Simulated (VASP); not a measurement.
# SnTeSe in VASP: single point with r2SCAN

Aim: the single point of SnTeSe with r2SCAN.

All numbers are computed with VASP 6.6.1; they aren't measurements. Logs are shortened: lines on timing, memory, paths and dates and some standing lists are left out, and cuts for length are marked.

### Step 1. The cell of the first run

The cell holds a slab with vacuum, 3 atoms: a = 3.992 Å, b = 3.992 Å, c = 30.337 Å, α = 90.00°, β = 90.00°, γ = 120.00°.

### Step 2. Single point, r2SCAN

POSCAR reads:

```
SnTeSe
1.0
    3.9915431351      0.0000000000      0.0000000000
   -1.9957715675      3.4567777553      0.0000000000
    0.0000000000      0.0000000000     30.3372957568
Sn Se Te
1 1 1
Direct
    0.0000000000      0.0000000000      0.2992540689
    0.3333333333      0.6666666667      0.3499058167
    0.6666666667      0.3333333333      0.2408337453
```

INCAR.step1 reads:

```
SYSTEM = SnTeSe
PREC = Accurate
ENCUT = 520
ISMEAR = -1
SIGMA = 0.02
LREAL = .False.
LASPH = .True.
NELM = 100
LDIPOL = .True.
IDIPOL = 3
DIPOL = 0.5 0.5 0.297
NBANDS = 20
GGA = PE
ALGO = Normal
EDIFF = 1E-4
LWAVE = .True.
LCHARG = .False.
```

INCAR.step2 reads:

```
SYSTEM = SnTeSe
PREC = Accurate
ENCUT = 520
EDIFF = 1E-7
ISMEAR = -1
SIGMA = 0.02
LREAL = .False.
LASPH = .True.
NELM = 100
ALGO = Normal
ISIF = 2
LWAVE = .False.
LCHARG = .False.
LDIPOL = .True.
IDIPOL = 3
DIPOL = 0.5 0.5 0.297
METAGGA = R2SCAN
LMIXTAU = .True.
NBANDS = 20
ISTART = 1
```

KPOINTS reads:

```
Automatic mesh
0
Gamma
  12 12 1
  0 0 0
```

Potentials or basis: VASP PAW PBE potentials, release 64 (Sn_d, Se, Te).

The run is started by

```bash
$ cat potpaw_PBE.64/Sn_d/POTCAR potpaw_PBE.64/Se/POTCAR potpaw_PBE.64/Te/POTCAR > POTCAR
$ cp INCAR.step1 INCAR
$ mpirun -np 1 vasp_std > vasp.out
$ cp INCAR.step2 INCAR
$ mpirun -np 1 vasp_std > vasp.out
```

OUTCAR:

```text
SYSTEM = SnTeSe
   PREC = Accurate
   ENCUT = 520
   EDIFF = 1E-7
   ISMEAR = -1
   LREAL = .False.
   LASPH = .True.
   NELM = 100
   ISIF = 2
   METAGGA = R2SCAN
   ISTART = 1

 ion  position               nearest neighbor table
   1  0.000  0.000  0.299-   2 2.77   2 2.77   2 2.77   3 2.91   3 2.91   3 2.91
   2  0.333  0.667  0.350-   1 2.77   1 2.77   1 2.77
   3  0.667  0.333  0.241-   1 2.91   1 2.91   1 2.91

  LATTYP: Found a hexagonal cell.
 ALAT       =     3.9915431351
 C/A-ratio  =     7.6003928130

  Lattice vectors:

 A1 = (   3.9915431351,   0.0000000000,   0.0000000000)
 A2 = (  -1.9957715675,   3.4567777553,   0.0000000000)
 A3 = (   0.0000000000,   0.0000000000,  30.3372957568)

Analysis of symmetry for initial positions (statically):
=====================================================================
 Subroutine PRICEL returns:
 Original cell was already a primitive cell.

 Routine SETGRP: Setting up the symmetry group for a
 hexagonal supercell.

 Subroutine GETGRP returns: Found  6 space group operations
 (whereof  6 operations were pure point group operations)
 out of a pool of 24 trial point group operations.

The static configuration has the point symmetry C_3v.

Analysis of symmetry for dynamics (positions and initial velocities):
=====================================================================
 Subroutine PRICEL returns:
 Original cell was already a primitive cell.

 Routine SETGRP: Setting up the symmetry group for a
 hexagonal supercell.

 Subroutine GETGRP returns: Found  6 space group operations
 (whereof  6 operations were pure point group operations)
 out of a pool of 24 trial point group operations.

The dynamic configuration has the point symmetry C_3v.

 Subroutine INISYM returns: Found  6 space group operations
 (whereof  6 operations are pure point group operations),
 and found     1 'primitive' translations

----------------------------------------------------------------------------------------

                                     Primitive cell

  volume of cell :     418.5903

  direct lattice vectors                    reciprocal lattice vectors
     3.991543135  0.000000000  0.000000000     0.250529674  0.144643375  0.000000000
    -1.995771568  3.456777755  0.000000000     0.000000000  0.289286749  0.000000000
     0.000000000  0.000000000 30.337295757     0.000000000  0.000000000  0.032962727

  length of vectors
[... 81 lines left out ...]
   NSW    =      0    number of steps for IOM
   IBRION =     -1    ionic relax: 0-MD 1-quasi-New 2-CG
   NFREE  =      0    steps in history (QN), initial steepest desc. (CG)
   ISIF   =      2    stress and relaxation
   ISYM   =      2    0-nonsym 1-usesym 2-fastsym
   POTIM  = 0.5000    time-step for ionic-motion
   TEBEG  =    0.0;   TEEND  =   0.0 temperature during run
   PSTRESS=    0.0 pullay stress
   NELECT =      26.0000    total number of electrons
   NUPDOWN=      -1.0000    fix difference up-down
   EMIN   =  10.00;   EMAX   =-10.00  energy-range for DOS
   EFERMI =   0.00;   METHOD = LEGACY
   ISMEAR =    -1;   SIGMA  =   0.02  broadening in eV -4-tet -1-fermi 0-gaus
   EFERMI_NEDOS =   21; number of points for ismear=-14 and -15
   IALGO  =     38    algorithm
   IMIX   =      4    mixing-type and parameters
     AMIX     =   0.40;   BMIX     =  1.00
     AMIX_MAG =   1.60;   BMIX_MAG =  1.00
  volume/ion in A,a.u.               =     139.53       941.60
  Fermi-wavevector in a.u.,A,eV,Ry     =   0.648340  1.225185  5.719140  0.420345
  Thomas-Fermi vector in A             =   1.716941
   LORBIT       =      0    0 simple, 1 ext, 2 COOP (PROOUT), +10 PAW based schemes
   METAGGA = R2SCAN    functional components
   LHFCALC =     F    Hartree Fock is set to
   AEXX    =    0.0000 exact exchange contribution
   IVDW    =     0    specifies the selected vdW correction
   LEPSILON=     F    determine dielectric tensor
   LRPA    =     F    only Hartree local field effects (RPA)
 non-spin polarized calculation
  energy-cutoff  :      520.00
  volume of cell :      418.59
 maximum number of plane-waves:     11375
 NGX is ok and might be reduce to    30
   NGX = 15   NGY = 15   NGZ =113

 number of electron      25.9999995 magnetization

 dipolmoment           0.000000      0.000000      0.031342 electrons x Angstroem

 Free energy of the ion-electron system (eV)
  ---------------------------------------------------
  ext. energy  EPLUGINS =         0.00000000
  ---------------------------------------------------
  free energy    TOTEN  =       -65.12373504 eV

  energy without entropy =      -65.12354634  energy(sigma->0) =      -65.12364069

 E-fermi :  -3.2643     XC(G=0):  -2.3058

 val. band max:       -3.3421677568   @ k =   0.0000   0.0000   0.0000
 cond. band min:      -3.1882786777   @ k =   0.5000  -0.0000   0.0000
 fundamental gap:      0.1538890792
 Fermi energy:        -3.2643167796

 k-point     1 :       0.0000    0.0000    0.0000
  band No.  band energies     occupation
      1     -25.6776      2.00000
      2     -25.6775      2.00000
      3     -25.6322      2.00000
      4     -25.6296      2.00000
      5     -25.6295      2.00000
      6     -17.2901      2.00000
[... 426 lines left out ...]
     19       4.7458      0.00000
     20       5.1379      0.00000

------------------------ aborting loop because EDIFF is reached ----------------------------------------

 vacuum level on the upper side and lower side of the slab       (xc-potential included)         0.199        -0.206

  FORCE on cell =-STRESS in cart. coord.  units (eV):
  Direction    XX          YY          ZZ          XY          YZ          ZX
  --------------------------------------------------------------------------------------
  -------------------------------------------------------------------------------------
  Total       -0.0439436     -0.0439436      0.0646313     -0.0000000      0.0000000     -0.0000000
  in kB       -0.1681967     -0.1681967      0.2473797     -0.0000000      0.0000000     -0.0000000
  external PRESSURE =      -0.0296712 kB  Pullay stress =       0.0000000 kB

 VOLUME and BASIS-vectors are now :
 -----------------------------------------------------------------------------
  energy-cutoff  :      520.00
  volume of cell :      418.59
      direct lattice vectors                 reciprocal lattice vectors
     3.991543135  0.000000000  0.000000000     0.250529674  0.144643375  0.000000000
    -1.995771568  3.456777755  0.000000000     0.000000000  0.289286749  0.000000000
     0.000000000  0.000000000 30.337295757     0.000000000  0.000000000  0.032962727

 POSITION                                       TOTAL-FORCE (eV/Angst)
 -----------------------------------------------------------------------------------
      0.00000      0.00000      9.07856         0.000000      0.000000      0.018193
     -0.00000      2.30452     10.61520         0.000000     -0.000000      0.016353
      1.99577      1.15226      7.30624        -0.000000     -0.000000     -0.034546
 -----------------------------------------------------------------------------------
    total drift:                                0.000000     -0.000000      0.002756

  FREE ENERGIE OF THE ION-ELECTRON SYSTEM (eV)
  ---------------------------------------------------
  free  energy   TOTEN  =       -65.1237350435 eV

  energy  without entropy=      -65.1235463436  energy(sigma->0) =      -65.12364069

 vacuum level on the upper side and lower side of the slab         2.401         1.989
```

OUTCAR.step1:

```text
SYSTEM = SnTeSe
   PREC = Accurate
   ENCUT = 520
   ISMEAR = -1
   LREAL = .False.
   LASPH = .True.
   NELM = 100
   GGA = PE
   EDIFF = 1E-4
[... 656 lines left out ...]
     -0.00000      2.30452     10.61520         0.000000      0.000000      0.267006
      1.99577      1.15226      7.30624        -0.000000      0.000000     -0.399275
 -----------------------------------------------------------------------------------
    total drift:                                0.000000     -0.000000     -0.003960

  FREE ENERGIE OF THE ION-ELECTRON SYSTEM (eV)
  ---------------------------------------------------
  free  energy   TOTEN  =       -10.9940120882 eV

  energy  without entropy=      -10.9922191632  energy(sigma->0) =      -10.99311563

 vacuum level on the upper side and lower side of the slab         1.965         1.597
```

Run time: 48 min. Hardware: 1 thread of Intel Xeon 8259CL, shared host; peak memory 0.67 GiB.

What came out:

```
Free energy            : -65.1237 eV
Largest force          : 0.035 eV/Å
Band gap on the k mesh : 0.15 eV (least direct gap 0.77 eV)
```

Forces on the atoms (eV/Å):
```
Sn   0.000  0.000  0.018
Se   0.000  0.000  0.016
Te   0.000  0.000 -0.035
```

Caveat: semilocal functionals underestimate gaps, and a narrow one can read as zero; the PAW data sets were made with another functional, which shifts forces and pressure a little; spin-orbit coupling is left out, which moves the levels of the heavy elements.
